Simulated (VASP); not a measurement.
A run of VASP 6.6.1 is set up as follows.

Contents of INCAR:

```
SYSTEM = Si6Ru
PREC = Accurate
ENCUT = 500
EDIFF = 1E-6
ISMEAR = 0
SIGMA = 0.1
LREAL = .False.
LASPH = .True.
NELM = 120
ALGO = Normal
ISIF = 2
LWAVE = .False.
LCHARG = .True.
GGA = PE
LELF = .True.
LVHAR = .True.
NBANDS = 28
GGA_COMPAT = .False.
```

The input KPOINTS:

```
regular mesh
0
Gamma
  4 4 4
  0 0 0
```

The input POSCAR:

```
Si6Ru
1.0
    2.1368870094     -5.1451188021      0.0000000000
    2.1368870094      5.1451188021      0.0000000000
    0.0000000000      0.0000000000      5.5179351633
Si Ru
6 1
Direct
    0.1837652140      0.8162347860      0.7807459004
    0.8162347860      0.1837652140      0.7807459004
    0.8162347860      0.1837652140      0.2192540996
    0.1837652140      0.8162347860      0.2192540996
    0.3772031854      0.6227968146      0.5000000000
    0.6227968146      0.3772031854      0.5000000000
    0.0000000000      0.0000000000      0.5000000000
```

Potentials or basis: VASP PAW PBE potentials, release 64 (Si, Ru_pv).

Command:

```sh
$ cat potpaw_PBE.64/Si/POTCAR potpaw_PBE.64/Ru_pv/POTCAR > POTCAR
$ mpirun -np 1 vasp_std > vasp.out
```

(1) Estimate the pressure.

(2) What does it give for the largest force?

(3) What does it give for the band gap on the k mesh?

Results:

(1) 0.0 GPa.

(2) 0.083 eV/Å.

(3) zero (bands 19 and 20 overlap by 1.84 eV).

Caveat: the k points lie up to 0.40 Å⁻¹ apart, too coarse for converged energies and pressures of a metal.

Time and hardware: the PBE single point behind this (7 atoms in its input) took 81 s on one MPI rank of Intel Xeon 8481C. The host was shared, so the time is rough.
